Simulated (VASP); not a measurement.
# MgO (Fm-3m) in VASP: vibrations by perturbation theory with LDA

Aim: the vibrations by perturbation theory of MgO with LDA.

Everything below comes from runs of VASP 6.6.1. Logs are shortened: lines on timing, memory, paths and dates and some standing lists are left out, and cuts for length are marked.

## 1. The cell of the first run

It takes space group Fm-3m (No. 225, cubic). The conventional cell has a = 4.160 Å, b = 4.160 Å, c = 4.160 Å, α = 90.00°, β = 90.00°, γ = 90.00°. Within 2.8 Å of Mg (site symmetry m-3m) lie 6 O at 2.08 Å. Within 2.8 Å of O (site symmetry m-3m) lie 6 Mg at 2.08 Å.

## 2. Vibrations by perturbation theory, LDA

INCAR reads:

```
  PREC = Accurate
  ENCUT = 600
  EDIFF = 1E-8
  ISMEAR = 0
  SIGMA = 0.01
  LREAL = False
  LASPH = True
  NELM = 120
  ALGO = Normal
  ISIF = 2
  LWAVE = False
  LCHARG = False
  NBANDS = 11
  IBRION = 8
  NSW = 1
  LEPSILON = True
  GGA_COMPAT = False
```

KPOINTS reads:

```
regular mesh
0
Gamma
  10 10 10
```

POSCAR reads:

```
MgO
1.0
    0.0000000000      2.0798452862      2.0798452862
    2.0798452862      0.0000000000      2.0798452862
    2.0798452862      2.0798452862      0.0000000000
Mg O
1 1
Direct
    0.0000000000      0.0000000000      0.0000000000
    0.5000000000      0.5000000000      0.5000000000
```

Potentials or basis: VASP PAW LDA potentials, release 64 (Mg, O).

Command:

```console
$ cat potpaw_LDA.64/Mg/POTCAR potpaw_LDA.64/O/POTCAR > POTCAR
$ mpirun -np 1 vasp_std > vasp.out
```

OUTCAR:

```text
PREC = Accurate
   ENCUT = 600
   EDIFF = 1E-8
   ISMEAR = 0
   LREAL = False
   LASPH = True
   NELM = 120
   ISIF = 2
   IBRION = 8
   NSW = 1
   LEPSILON = True

 ion  position               nearest neighbor table
   1  0.000  0.000  0.000-   2 2.08   2 2.08   2 2.08   2 2.08   2 2.08   2 2.08
   2  0.500  0.500  0.500-   1 2.08   1 2.08   1 2.08   1 2.08   1 2.08   1 2.08

  LATTYP: Found a face centered cubic cell.
 ALAT       =     4.1596905724

  Lattice vectors:

 A1 = (   0.0000000000,   2.0798452862,   2.0798452862)
 A2 = (   2.0798452862,   0.0000000000,   2.0798452862)
 A3 = (   2.0798452862,   2.0798452862,   0.0000000000)

Analysis of symmetry for initial positions (statically):
=====================================================================
 Subroutine PRICEL returns:
 Original cell was already a primitive cell.

 Routine SETGRP: Setting up the symmetry group for a
 face centered cubic supercell.

 Subroutine GETGRP returns: Found 48 space group operations
 (whereof 48 operations were pure point group operations)
 out of a pool of 48 trial point group operations.

The static configuration has the point symmetry O_h .

Analysis of symmetry for dynamics (positions and initial velocities):
=====================================================================
 Subroutine PRICEL returns:
 Original cell was already a primitive cell.

 Routine SETGRP: Setting up the symmetry group for a
 face centered cubic supercell.

 Subroutine GETGRP returns: Found 48 space group operations
 (whereof 48 operations were pure point group operations)
 out of a pool of 48 trial point group operations.

The dynamic configuration has the point symmetry O_h .

 Subroutine INISYM returns: Found 48 space group operations
 (whereof 48 operations are pure point group operations),
 and found     1 'primitive' translations

----------------------------------------------------------------------------------------

                                     Primitive cell

  volume of cell :      17.9938

  direct lattice vectors                    reciprocal lattice vectors
     0.000000000  2.079845286  2.079845286    -0.240402497  0.240402497  0.240402497
     2.079845286  0.000000000  2.079845286     0.240402497 -0.240402497  0.240402497
     2.079845286  2.079845286  0.000000000     0.240402497  0.240402497 -0.240402497

  length of vectors
     2.941345411  2.941345411  2.941345411     0.416389339  0.416389339  0.416389339

  position of ions in fractional coordinates (direct lattice)
     0.000000000  0.000000000  0.000000000
     0.500000000  0.500000000  0.500000000

  ion indices of the primitive-cell ions
   primitive index   ion index
                 1           1
                 2           2

----------------------------------------------------------------------------------------

 KPOINTS: regular mesh

Automatic generation of k-mesh.
 Grid dimensions read from file:
 generate k-points for:   10   10   10

 Generating k-lattice:

  Cartesian coordinates                     Fractional coordinates (reciprocal lattice)
    -0.024040250  0.024040250  0.024040250     0.100000000  0.000000000  0.000000000
     0.024040250 -0.024040250  0.024040250     0.000000000  0.100000000  0.000000000
     0.024040250  0.024040250 -0.024040250     0.000000000  0.000000000  0.100000000

  Length of vectors
     0.041638934  0.041638934  0.041638934

  Shift w.r.t. Gamma in fractional coordinates (k-lattice)
     0.000000000  0.000000000  0.000000000

 Subroutine IBZKPT returns following result:
 ===========================================

[... 444 lines left out ...]
  energy-cutoff  :      600.00
  volume of cell :       17.99
      direct lattice vectors                 reciprocal lattice vectors
     0.000000000  2.079845286  2.079845286    -0.240402497  0.240402497  0.240402497
     2.079845286  0.000000000  2.079845286     0.240402497 -0.240402497  0.240402497
     2.079845286  2.079845286  0.000000000     0.240402497  0.240402497 -0.240402497

 POSITION                                       TOTAL-FORCE (eV/Angst)
 -----------------------------------------------------------------------------------
      0.00000      0.00000      0.00000        -0.000000     -0.000000      0.000000
      2.07985      2.07985      2.07985         0.000000      0.000000     -0.000000
 -----------------------------------------------------------------------------------
    total drift:                               -0.000000     -0.000000      0.000000

  FREE ENERGIE OF THE ION-ELECTRON SYSTEM (eV)
  ---------------------------------------------------
  free  energy   TOTEN  =       -13.4481676202 eV

  energy  without entropy=      -13.4481676202  energy(sigma->0) =      -13.44816762

 HEAD OF MICROSCOPIC STATIC DIELECTRIC TENSOR (INDEPENDENT PARTICLE, excluding Hartree and local field effects)
 ------------------------------------------------------
           3.218671    -0.000000    -0.000000
          -0.000000     3.218671    -0.000000
           0.000000    -0.000000     3.218671
 ------------------------------------------------------

 Free energy of the ion-electron system (eV)
  ---------------------------------------------------
  ---------------------------------------------------
  free energy    TOTEN  =        -0.11191870 eV

  energy without entropy =       -0.11191870

------------------------ aborting loop because EDIFF is reached ----------------------------------------

--------------------------------------- Ionic step        2  -------------------------------------------

------------------------ aborting loop because EDIFF is reached ----------------------------------------

--------------------------------------- Ionic step        3  -------------------------------------------

------------------------ aborting loop because EDIFF is reached ----------------------------------------

 PIEZOELECTRIC TENSOR FIELD DIRECTION 3  (e Angst)
 -----------------------------------------------------------------------------
    -0.00015  0.00000 -0.00000           ( -0.00001  0.00000 -0.00000)
     0.00000 -0.00015  0.00000           (  0.00000 -0.00001  0.00000)
    -0.00000  0.00000 -0.00018           ( -0.00000  0.00000 -0.00001)

 PIEZOELECTRIC TENSOR FIELD DIRECTION 3  (C/m^2)
 -----------------------------------------------------------------------------
    -0.00014  0.00000 -0.00000
     0.00000 -0.00014  0.00000
    -0.00000  0.00000 -0.00016

--------------------------------------- Ionic step        4  -------------------------------------------

------------------------ aborting loop because EDIFF is reached ----------------------------------------

[... ionic steps 5 to 6 ...]

--------------------------------------- Ionic step        7  -------------------------------------------

 Free energy of the ion-electron system (eV)
  ---------------------------------------------------
  ---------------------------------------------------
  free energy    TOTEN  =        -0.35282136 eV

  energy without entropy =       -0.35282136

------------------------ aborting loop because EDIFF is reached ----------------------------------------

 INTERNAL STRAIN TENSOR  FOR ION    2  DIRECTION 1   (eV/Angst):
 -----------------------------------------------------------------------------
    -0.00493 -0.00000  0.00000
    -0.00000  0.00711 -0.00000
     0.00000 -0.00000  0.00711

 MACROSCOPIC STATIC DIELECTRIC TENSOR (including local field effects in DFT)
 ------------------------------------------------------
           3.103885     0.000000     0.000000
           0.000000     3.103885    -0.000000
           0.000000     0.000000     3.103885
 ------------------------------------------------------

 PIEZOELECTRIC TENSOR (including local field effects)  for field in x, y, z        (e  Angst)
          XX          YY          ZZ          XY          YZ          ZX
  --------------------------------------------------------------------------------
  x     0.00000     0.00000     0.00000     0.00000     0.00000     0.00000
  y     0.00000     0.00000     0.00000     0.00000     0.00000     0.00000
  z     0.00000     0.00000     0.00000     0.00000     0.00000     0.00000

 PIEZOELECTRIC TENSOR (including local field effects)  for field in x, y, z        (C/m^2)
          XX          YY          ZZ          XY          YZ          ZX
  --------------------------------------------------------------------------------
  x     0.00000     0.00000     0.00000     0.00000     0.00000     0.00000
  y     0.00000     0.00000     0.00000     0.00000     0.00000     0.00000
  z     0.00000     0.00000     0.00000     0.00000     0.00000     0.00000

 BORN EFFECTIVE CHARGES (including local field effects) (in |e|, cummulative output)
 ---------------------------------------------------------------------------------
 ion    1
    1     1.95261     0.00000    -0.00000
    2    -0.00000     1.95261    -0.00000
    3     0.00000     0.00000     1.95261
 ion    2
    1    -1.95261    -0.00000     0.00000
    2     0.00000    -1.95261     0.00000
    3    -0.00000    -0.00000    -1.95261

 INTERNAL STRAIN TENSOR FOR ION    2 for displacements in x,y,z  (eV/Angst):
          X           Y           Z          XY          YZ          ZX
  --------------------------------------------------------------------------------
  x     0.00000     0.00000     0.00000     0.00000     0.00000     0.00000
  y     0.00000     0.00000     0.00000     0.00000     0.00000     0.00000
  z     0.00000     0.00000     0.00000     0.00000     0.00000     0.00000

 SECOND DERIVATIVES (NOT SYMMETRIZED)
 ------------------------------------
               1X          1Y          1Z          2X          2Y          2Z
  1X    -6.085413    0.000000    0.000000    6.085413    0.000000    0.000000
  1Y     0.000000   -6.085413    0.000000    0.000000    6.085413    0.000000
  1Z     0.000000    0.000000   -6.085413    0.000000    0.000000    6.085413
  2X     6.091610    0.000000    0.000000   -6.091610    0.000000    0.000000
  2Y     0.000000    6.091610    0.000000    0.000000   -6.091610    0.000000
  2Z     0.000000    0.000000    6.091610    0.000000    0.000000   -6.091610

 Eigenvectors and eigenvalues of the dynamical matrix
 ----------------------------------------------------

   1 f  =   12.419403 THz    78.033413 2PiTHz  414.266706 cm-1    51.362502 meV
             X         Y         Z           dx          dy          dz
      0.000000  0.000000  0.000000     0.000000    0.629865    0.000000
      2.079845  2.079845  2.079845     0.000000   -0.776705    0.000000
[... 21 lines left out ...]
   6 f/i=    0.003092 THz     0.019430 2PiTHz    0.103151 cm-1     0.012789 meV
             X         Y         Z           dx          dy          dz
      0.000000  0.000000  0.000000     0.000000    0.000000    0.776705
      2.079845  2.079845  2.079845     0.000000    0.000000    0.629865

--------------------------------------------------------------------------------------------------------

 MACROSCOPIC STATIC DIELECTRIC TENSOR IONIC CONTRIBUTION
 ------------------------------------------------------
           6.297419    -0.000000     0.000000
          -0.000000     6.297419     0.000000
           0.000000     0.000000     6.297419
 ------------------------------------------------------

 ELASTIC MODULI CONTR FROM IONIC RELAXATION (kBar)
 Direction    XX          YY          ZZ          XY          YZ          ZX
 --------------------------------------------------------------------------------
 XX           0.0000      0.0000      0.0000      0.0000      0.0000      0.0000
 YY           0.0000      0.0000      0.0000      0.0000      0.0000      0.0000
 ZZ           0.0000      0.0000      0.0000      0.0000      0.0000      0.0000
 XY           0.0000      0.0000      0.0000      0.0000      0.0000      0.0000
 YZ           0.0000      0.0000      0.0000      0.0000      0.0000      0.0000
 ZX           0.0000      0.0000      0.0000      0.0000      0.0000      0.0000
 --------------------------------------------------------------------------------

 PIEZOELECTRIC TENSOR IONIC CONTR  for field in x, y, z        (C/m^2)
          XX          YY          ZZ          XY          YZ          ZX
  --------------------------------------------------------------------------------
  x     0.00000     0.00000     0.00000     0.00000     0.00000     0.00000
  y     0.00000     0.00000     0.00000     0.00000     0.00000     0.00000
  z     0.00000     0.00000     0.00000     0.00000     0.00000     0.00000
```

It took 1.7 min on 1 thread of Intel Xeon (Emerald Rapids), shared host; peak memory 0.2 GiB.

Results:

| Quantity | Value |
| --- | --- |
| Electronic dielectric tensor (diagonal) | 3.10 |
| Born charges (mean of the diagonal) | Mg +1.95; O -1.95 e |
| Highest phonon frequency at Γ, LO-TO splitting left out | 414 cm⁻¹ |

Phonon frequencies in cm⁻¹ (negative: imaginary):
| q point | frequencies |
| --- | --- |
| (0.000, 0.000, 0.000) | 0 0 0 414 414 414 |

Electronic dielectric tensor:
```
3.10 0.00 0.00
0.00 3.10 0.00
0.00 0.00 3.10
```

Born effective charge tensors (e):
atom 1, Mg
```
1.95 0.00 0.00
0.00 1.95 0.00
0.00 0.00 1.95
```
atom 2, O
```
-1.95  0.00  0.00
 0.00 -1.95  0.00
 0.00  0.00 -1.95
```

Caveat: the cell stands under pressure or tension, which shifts response properties.
